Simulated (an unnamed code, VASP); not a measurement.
**One calculation of MoS2, two programs**

The input POSCAR:

```
MoS2
1.0
    3.2058030729      0.0000000000      0.0000000000
   -1.6029015365      2.7763069006      0.0000000000
    0.0000000000      0.0000000000      6.2701065500
Mo S
1 2
Direct
    0.0000000000      0.0000000000      0.5000000000
    0.6666666667      0.3333333333      0.7446806800
    0.3333333333      0.6666666667      0.2553193200
```

The input INCAR.step1:

```
PREC = Accurate ; ENCUT = 520
ISMEAR = -1 ; SIGMA = 0.05
LREAL = F ; LASPH = T
NELM = 80 ; NBANDS = 20
GGA = PE ; ALGO = Normal
EDIFF = 1E-4 ; LWAVE = T
LCHARG = F
```

Contents of INCAR.step2:

```
PREC = Accurate ; ENCUT = 520
EDIFF = 1E-7 ; ISMEAR = -1
SIGMA = 0.05 ; LREAL = F
LASPH = T ; NELM = 80
ALGO = Normal ; ISIF = 2
LWAVE = F ; LCHARG = T
METAGGA = R2SCAN ; LMIXTAU = T
LELF = T ; LVHAR = T
NBANDS = 20 ; ISTART = 1
```

KPOINTS

```
Automatic mesh
0
Gamma
  9 9 4
```

The input input.yaml:

```yaml
crystal:
  lattice:
    - [3.2058030729, 0.0, 0.0]
    - [-1.6029015365, 2.7763069006, 0.0]
    - [0.0, 0.0, 6.27010655]
  atoms:
    - { symbol: Mo, position: [0.0, 0.0, 0.5] }
    - { symbol: S, position: [0.6666666667, 0.3333333333, 0.74468068] }
    - { symbol: S, position: [0.3333333333, 0.6666666667, 0.25531932] }
hamiltonian:
  xc: r2scan
  pseudopotentials: { kind: paw }
kpoints:
  mp_grid: { grid: [9, 9, 4] }
scf:
  occupations: { method: fermi_dirac, width: 0.05 }
output:
  forces: true
  stress: true
  eigenvalues: true
```

Alike in both runs: task single point; functional r2SCAN; k mesh 9 × 9 × 4; occupations fermi-dirac, width 0.05 eV; no spin polarisation.

|  | VASP | unnamed code |
| --- | --- | --- |
| version | VASP 6.6.1 | unnamed code |
| potentials or method | VASP PAW PBE potentials, release 64 (Mo_sv, S) | unnamed-code PAW |
| plane-wave cutoff (eV) | 520 | 500 |
| valence electrons in the cell | 26 | 26 |

|  | VASP | unnamed code | unnamed code less VASP |
| --- | --- | --- | --- |
| gap on the k mesh at the Fermi level (eV) | none | none | - |
| pressure (GPa) | 2.9 | 2.9 | -0.04 |
| traceless stress, the component that is largest in VASP (GPa) | 0.62 | 0.63 | +0.011 |
| rms of the force components (eV/Å) | 0.199 | 0.197 | -0.0028 |

VASP's potentials were made for PBE, not for r2SCAN. Atom by atom the forces differ by 0.003 eV/Å (rms over components). A gap of «none» marks a metal or a gap that the smearing closes.

Cost of the runs:

|  | VASP | unnamed code |
| --- | --- | --- |
| wall time | not given | 1.5 s |
| run on | 1 core | 2 threads |
| processor | Intel Xeon 6975P-C (Granite Rapids) | Intel Xeon 6975P-C (Granite Rapids) |
| launch command | `mpirun -np 1 vasp_std > vasp.out` | `dft run input.yaml --threads 2 --pin off --max-ram 5632MiB --backend cpu --events-out ev --progress --plain --runs-dir out` |

Each time is that of a single run on a host shared with other jobs, which can slow it. A time includes anything else that the run computed. The unnamed code was a development build. These times show the scale of the cost.
